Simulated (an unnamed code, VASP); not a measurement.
One calculation of WSe2, two programs

The input POSCAR:

```
WSe2
1.0
    3.3143636123      0.0000000000      0.0000000000
   -1.6571818062      2.8703230856      0.0000000000
    0.0000000000      0.0000000000     16.6586762063
W Se
1 2
Direct
    0.0000000000      0.0000000000      0.0000000000
    0.2568209563      0.8757023683      0.0997031682
    0.3333333333      0.6666666667      0.9002968318
```

Contents of INCAR.step1:

```
SYSTEM = WSe2
PREC = Accurate
ENCUT = 520
ISMEAR = 0
SIGMA = 0.05
LREAL = .FALSE.
LASPH = .TRUE.
NELM = 100
NBANDS = 20
GGA = PE
ALGO = Normal
EDIFF = 1E-4
LWAVE = .TRUE.
LCHARG = .FALSE.
```

INCAR.step2

```
SYSTEM = WSe2
PREC = Accurate
ENCUT = 520
EDIFF = 1E-7
ISMEAR = 0
SIGMA = 0.05
LREAL = .FALSE.
LASPH = .TRUE.
NELM = 100
ALGO = Normal
ISIF = 2
LWAVE = .FALSE.
LCHARG = .FALSE.
METAGGA = R2SCAN
LMIXTAU = .TRUE.
NBANDS = 20
ISTART = 1
```

The input KPOINTS:

```
regular mesh
0
G
  12 12 2
  0 0 0
```

Input for the unnamed code:

```yaml
crystal:
  lattice:
    - [3.3143636123, 0.0, 0.0]
    - [-1.6571818062, 2.8703230856, 0.0]
    - [0.0, 0.0, 16.6586762063]
  atoms:
    - { symbol: W, position: [0.0, 0.0, 0.0] }
    - { symbol: Se, position: [0.2568209563, 0.8757023683, 0.0997031682] }
    - { symbol: Se, position: [0.3333333333, 0.6666666667, 0.9002968318] }
basis:
  ecutwfc: 500
kpoints:
  mp_grid: { grid: [12, 12, 2] }
hamiltonian:
  xc: r2scan
scf:
  occupations: { method: gaussian, width: 0.05 }
output:
  forces: true
  stress: true
  eigenvalues: true
```

Alike in both runs: task single point; functional r2SCAN; k mesh 12 × 12 × 2; occupations gaussian, width 0.05 eV; no spin polarisation.

|  | VASP | unnamed code |
| --- | --- | --- |
| version | VASP 6.6.1 | unnamed code |
| potentials or method | VASP PAW PBE potentials, release 64 (W_sv, Se) | scalar-relativistic, plane waves, PAW |
| plane-wave cutoff (eV) | 520 | 500 |
| valence electrons in the cell | 26 | 46 |

```csv
,VASP,unnamed code,unnamed code less VASP
gap on the k mesh at the Fermi level (eV),none,none,-
rms of the force components (eV/Å),6.349,6.317,-0.0317
```

VASP's potentials were made for PBE, not for r2SCAN. Atom by atom the forces differ by 0.041 eV/Å (rms over components). A gap of «none» marks a metal or a gap that the smearing closes. With one functional, cell and mesh, what is left measures potentials, basis and numerics. VASP's potentials hold 26 valence electrons a cell and the unnamed code's 46, so a difference there can come from the potentials and not from the codes.

Spin-orbit coupling is off throughout.

How long it took:

|  | unnamed code | VASP |
| --- | --- | --- |
| wall time | 48 s | not given |
| run on | 2 threads | 1 core |
| processor | Arm Neoverse V2 | Intel Xeon 8259CL |
| launch command | `dft run input.yaml --threads 2 --pin off --max-ram 5120MiB --backend cpu --events-out ev --progress --plain --runs-dir out` | `mpirun -np 1 vasp_std > vasp.out` |

Each run was timed once on a host shared with other jobs, which can slow it. A time includes anything else that the run computed. The unnamed code was a development build. These times show the scale of the cost.
